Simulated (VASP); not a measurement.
# KBr (I4/mmm) in VASP: single point with PBE

Aim: the single point of KBr with PBE.

Program: VASP 6.6.1. These are calculated values, not measurements. Logs are shortened: lines on timing, memory, paths and dates and some standing lists are left out, and cuts for length are marked.

### 1 The cell of the first run

The structure is tetragonal, space group I4/mmm (No. 139). The conventional cell has a = 4.540 Å, b = 4.540 Å, c = 6.585 Å, α = 90.00°, β = 90.00°, γ = 90.00°. Within 4.2 Å of K (site symmetry 4/mmm) lie 6 Br at 3.21 to 3.29 Å. Br (site symmetry 4/mmm) has 6 K at 3.21 to 3.29 Å within 4.2 Å.

### 2 Single point, PBE (strain -0.0250 x Voigt [1, 1, 0, 0, 0, 0])

INCAR reads:

```
SYSTEM = KBr
ALGO = Normal ; EDIFF = 1E-6
ENCUT = 520 ; GGA = PE
ISIF = 2 ; ISMEAR = 0
LASPH = .True. ; LCHARG = .False.
LREAL = .False. ; LWAVE = .False.
NBANDS = 15 ; NELM = 60
PREC = Accurate ; SIGMA = 0.05
```

KPOINTS reads:

```
k-points
0
Gamma
  6 6 6
  0 0 0
```

POSCAR reads:

```
KBr
1.0
    0.0000000000      3.2101875000      3.2925000000
    3.2101875000      0.0000000000      3.2925000000
    3.2101875000      3.2101875000      0.0000000000
K Br
1 1
Direct
    0.0000000000      0.0000000000      0.0000000000
    0.5000000000      0.5000000000      0.5000000000
```

Potentials or basis: VASP PAW PBE potentials, release 64 (K_sv, Br).

The run is started by

```sh
cat potpaw_PBE.64/K_sv/POTCAR potpaw_PBE.64/Br/POTCAR > POTCAR
mpirun -np 1 vasp_std > vasp.out
```

OUTCAR:

```text
SYSTEM = KBr
   EDIFF = 1E-6
   ENCUT = 520
   GGA = PE
   ISIF = 2
   ISMEAR = 0
   LASPH = .True.
   LREAL = .False.
   NELM = 60
   PREC = Accurate

 ion  position               nearest neighbor table
   1  0.000  0.000  0.000-   2 3.21   2 3.21   2 3.21   2 3.21   2 3.29   2 3.29
   2  0.500  0.500  0.500-   1 3.21   1 3.21   1 3.21   1 3.21   1 3.29   1 3.29

  LATTYP: Found a body centered tetragonal cell.
 ALAT       =     4.5398907003
 C/A-ratio  =     1.4504754486

  Lattice vectors:

 A1 = (  -3.2101875000,   0.0000000000,   3.2925000000)
 A2 = (   3.2101875000,   0.0000000000,   3.2925000000)
 A3 = (   0.0000000000,   3.2101875000,  -3.2925000000)

Analysis of symmetry for initial positions (statically):
=====================================================================
 Subroutine PRICEL returns:
 Original cell was already a primitive cell.

 Routine SETGRP: Setting up the symmetry group for a
 body centered tetragonal supercell.

 Subroutine GETGRP returns: Found 16 space group operations
 (whereof 16 operations were pure point group operations)
 out of a pool of 16 trial point group operations.

The static configuration has the point symmetry D_4h.

Analysis of symmetry for dynamics (positions and initial velocities):
=====================================================================
 Subroutine PRICEL returns:
 Original cell was already a primitive cell.

 Routine SETGRP: Setting up the symmetry group for a
 body centered tetragonal supercell.

 Subroutine GETGRP returns: Found 16 space group operations
 (whereof 16 operations were pure point group operations)
 out of a pool of 16 trial point group operations.

The dynamic configuration has the point symmetry D_4h.

 Subroutine INISYM returns: Found 16 space group operations
 (whereof 16 operations are pure point group operations),
 and found     1 'primitive' translations

----------------------------------------------------------------------------------------

                                     Primitive cell

  volume of cell :      67.8604

  direct lattice vectors                    reciprocal lattice vectors
     0.000000000  3.210187500  3.292500000    -0.155754142  0.155754142  0.151860289
     3.210187500  0.000000000  3.292500000     0.155754142 -0.155754142  0.151860289
     3.210187500  3.210187500  0.000000000     0.155754142  0.155754142 -0.151860289

  length of vectors
     4.598462790  4.598462790  4.539890700     0.267544861  0.267544861  0.267544861

  position of ions in fractional coordinates (direct lattice)
     0.000000000  0.000000000  0.000000000
     0.500000000  0.500000000  0.500000000

  ion indices of the primitive-cell ions
   primitive index   ion index
                 1           1
                 2           2

----------------------------------------------------------------------------------------

 KPOINTS: k-points

Automatic generation of k-mesh.
 Grid dimensions read from file:
 generate k-points for:    6    6    6

 Generating k-lattice:

  Cartesian coordinates                     Fractional coordinates (reciprocal lattice)
    -0.025959024  0.025959024  0.025310048     0.166666667  0.000000000  0.000000000
     0.025959024 -0.025959024  0.025310048     0.000000000  0.166666667  0.000000000
     0.025959024  0.025959024 -0.025310048     0.000000000  0.000000000  0.166666667

  Length of vectors
     0.044590810  0.044590810  0.044590810

  Shift w.r.t. Gamma in fractional coordinates (k-lattice)
     0.000000000  0.000000000  0.000000000

 Subroutine IBZKPT returns following result:
 ===========================================

 Found     30 irreducible k-points:

 Following reciprocal coordinates:
            Coordinates               Weight
  0.000000  0.000000  0.000000      1.000000
  0.166667  0.000000  0.000000      8.000000
  0.333333  0.000000  0.000000      8.000000
  0.500000  0.000000  0.000000      4.000000
  0.166667  0.166667  0.000000      2.000000
  0.333333  0.166667  0.000000      8.000000
[... 16 lines left out ...]
  0.333333  0.000000  0.333333      4.000000
  0.500000  0.000000  0.333333     16.000000
 [... further k-points ...]
   k-points           NKPTS =     30   k-points in BZ     NKDIM =     30   number of bands    NBANDS=     15
   number of dos      NEDOS =    301   number of ions     NIONS =      2
   total plane-waves  NPLWV =  46656
   dimension x,y,z NGX =    36 NGY =   36 NGZ =   36
   dimension x,y,z NGXF=    72 NGYF=   72 NGZF=   72
   ions per type =               1   1
   NGX,Y,Z   is equivalent  to a cutoff of  13.01, 13.01, 13.18 a.u.
   NGXF,Y,Z  is equivalent  to a cutoff of  26.03, 26.03, 26.37 a.u.
 SYSTEM =  KBr
   PREC   = accura    normal or accurate (medium, high low for compatibility)
   ISTART =      0    job   : 0-new  1-cont  2-samecut
   ICHARG =      2    charge: 1-file 2-atom 10-const
   ISPIN  =      1    spin polarized calculation?
   LNONCOLLINEAR =      F non collinear calculations
   LSORBIT =      F    spin-orbit coupling
   LASPH  =      T    aspherical Exc in radial PAW
   ENCUT  =  520.0 eV  38.22 Ry    6.18 a.u.   8.55  8.55  8.44*2*pi/ulx,y,z
   NELM   =     60;   NELMIN=  2; NELMDL= -5     # of ELM steps
   EDIFF  = 0.1E-05   stopping-criterion for ELM
   LREAL  =      F    real-space projection
   EDIFFG = 0.1E-04   stopping-criterion for IOM
   NSW    =      0    number of steps for IOM
   IBRION =     -1    ionic relax: 0-MD 1-quasi-New 2-CG
   NFREE  =      0    steps in history (QN), initial steepest desc. (CG)
   ISIF   =      2    stress and relaxation
   ISYM   =      2    0-nonsym 1-usesym 2-fastsym
   POTIM  = 0.5000    time-step for ionic-motion
   TEBEG  =    0.0;   TEEND  =   0.0 temperature during run
   PSTRESS=    0.0 pullay stress
   NELECT =      16.0000    total number of electrons
   NUPDOWN=      -1.0000    fix difference up-down
   EMIN   =  10.00;   EMAX   =-10.00  energy-range for DOS
   EFERMI =   0.00;   METHOD = LEGACY
   ISMEAR =     0;   SIGMA  =   0.05  broadening in eV -4-tet -1-fermi 0-gaus
   EFERMI_NEDOS =   21; number of points for ismear=-14 and -15
   IALGO  =     38    algorithm
   IMIX   =      4    mixing-type and parameters
     AMIX     =   0.40;   BMIX     =  1.00
     AMIX_MAG =   1.60;   BMIX_MAG =  1.00
  volume/ion in A,a.u.               =      33.93       228.97
  Fermi-wavevector in a.u.,A,eV,Ry     =   1.011368  1.911209 13.916932  1.022866
  Thomas-Fermi vector in A             =   2.144414
   LORBIT       =      0    0 simple, 1 ext, 2 COOP (PROOUT), +10 PAW based schemes
   GGA     = PE    functional components
   LHFCALC =     F    Hartree Fock is set to
   AEXX    =    0.0000 exact exchange contribution
   IVDW    =     0    specifies the selected vdW correction
   LEPSILON=     F    determine dielectric tensor
   LRPA    =     F    only Hartree local field effects (RPA)
 non-spin polarized calculation
 Gauss-broadening in eV      SIGMA  =   0.05
  energy-cutoff  :      520.00
  volume of cell :       67.86
 maximum number of plane-waves:      1856
 NGX is ok and might be reduce to    36

 number of electron      16.0000002 magnetization

 Free energy of the ion-electron system (eV)
  ---------------------------------------------------
  ext. energy  EPLUGINS =         0.00000000
  ---------------------------------------------------
  free energy    TOTEN  =        -6.17861270 eV

  energy without entropy =       -6.17861270  energy(sigma->0) =       -6.17861270

 E-fermi :  -1.1998     XC(G=0):  -7.6023

 val. band max:       -1.4952263009   @ k =   0.0000   0.0000   0.0000
 cond. band min:       3.0898641047   @ k =   0.0000   0.0000   0.0000
 fundamental gap:      4.5850904056
 Fermi energy:        -1.1997961516

 k-point     1 :       0.0000    0.0000    0.0000
  band No.  band energies     occupation
      1     -29.1639      2.00000
      2     -13.8693      2.00000
      3     -12.6472      2.00000
      4     -12.6472      2.00000
      5     -12.6454      2.00000
      6      -1.5140      2.00000
      7      -1.4952      2.00000
      8      -1.4952      2.00000
      9       3.0899      0.00000
     10       6.0006      0.00000
     11       6.1636      0.00000
     12       6.1636      0.00000
     13       6.9144      0.00000
     14       7.0265      0.00000
     15      10.2489      0.00000

 k-point     2 :       0.1667    0.0000    0.0000
  band No.  band energies     occupation
      1     -29.1620      2.00000
      2     -13.9262      2.00000
      3     -12.6484      2.00000
      4     -12.6479      2.00000
      5     -12.5684      2.00000
      6      -1.9057      2.00000
      7      -1.6100      2.00000
      8      -1.5990      2.00000
      9       3.7807      0.00000
     10       5.9787      0.00000
     11       6.4090      0.00000
     12       6.5014      0.00000
     13       7.3044      0.00000
     14       7.4278      0.00000
     15      11.1936      0.00000

 k-point     3 :       0.3333    0.0000    0.0000
  band No.  band energies     occupation
      1     -29.1582      2.00000
      2     -14.0243      2.00000
      3     -12.6534      2.00000
      4     -12.6492      2.00000
      5     -12.4263      2.00000
      6      -2.5360      2.00000
      7      -1.7999      2.00000
      8      -1.7924      2.00000
      9       4.8642      0.00000
     10       6.3562      0.00000
     11       7.3342      0.00000
     12       7.4123      0.00000
     13       8.2849      0.00000
     14       8.4346      0.00000
     15      10.2945      0.00000
[... 343 lines left out ...]
 k-point    23 :       0.3333    0.0000    0.3333
  band No.  band energies     occupation
      1     -29.1562      2.00000
      2     -13.8796      2.00000
      3     -12.6857      2.00000
      4     -12.6774      2.00000
      5     -12.5972      2.00000
      6      -2.4019      2.00000
      7      -1.7606      2.00000
      8      -1.7580      2.00000
      9       4.6094      0.00000
     10       5.2566      0.00000
     11       7.6739      0.00000
     12       8.4367      0.00000
     13       8.5924      0.00000
     14       8.6606      0.00000
     15       9.7036      0.00000

 k-point    24 :       0.5000    0.0000    0.3333
  band No.  band energies     occupation
      1     -29.1543      2.00000
      2     -13.8484      2.00000
      3     -12.7212      2.00000
      4     -12.6832      2.00000
      5     -12.6086      2.00000
      6      -2.3694      2.00000
      7      -1.9733      2.00000
      8      -1.8369      2.00000
      9       4.7393      0.00000
     10       6.1773      0.00000
     11       7.6612      0.00000
     12       8.1837      0.00000
     13       8.5400      0.00000
     14       9.1300      0.00000
     15       9.7477      0.00000

 [... further k-points ...]

------------------------ aborting loop because EDIFF is reached ----------------------------------------

  FORCE on cell =-STRESS in cart. coord.  units (eV):
  Direction    XX          YY          ZZ          XY          YZ          ZX
  --------------------------------------------------------------------------------------
  -------------------------------------------------------------------------------------
  Total        0.9602454      0.9602454      0.5040155      0.0000000      0.0000000     -0.0000000
  in kB       22.6712907     22.6712907     11.8997522      0.0000000      0.0000000     -0.0000000
  external PRESSURE =      19.0807779 kB  Pullay stress =       0.0000000 kB

 VOLUME and BASIS-vectors are now :
 -----------------------------------------------------------------------------
  energy-cutoff  :      520.00
  volume of cell :       67.86
      direct lattice vectors                 reciprocal lattice vectors
     0.000000000  3.210187500  3.292500000    -0.155754142  0.155754142  0.151860289
     3.210187500  0.000000000  3.292500000     0.155754142 -0.155754142  0.151860289
     3.210187500  3.210187500  0.000000000     0.155754142  0.155754142 -0.151860289

 POSITION                                       TOTAL-FORCE (eV/Angst)
 -----------------------------------------------------------------------------------
      0.00000      0.00000      0.00000         0.000000     -0.000000      0.000000
      3.21019      3.21019      3.29250        -0.000000      0.000000     -0.000000
 -----------------------------------------------------------------------------------
    total drift:                                0.000000      0.000000      0.000000

  FREE ENERGIE OF THE ION-ELECTRON SYSTEM (eV)
  ---------------------------------------------------
  free  energy   TOTEN  =        -6.1786127011 eV

  energy  without entropy=       -6.1786127011  energy(sigma->0) =       -6.17861270
```

It took 12 s on 1 thread of Intel Xeon 6975P-C (Granite Rapids), shared host; peak memory 0.21 GiB.

What came out:

```
Free energy            : -6.1786 eV
Pressure               : 1.9 GPa
Band gap on the k mesh : 4.59 eV
```

Caveat: the cell differs from its parent crystal (strain -0.0250 x Voigt [1, 1, 0, 0, 0, 0]).
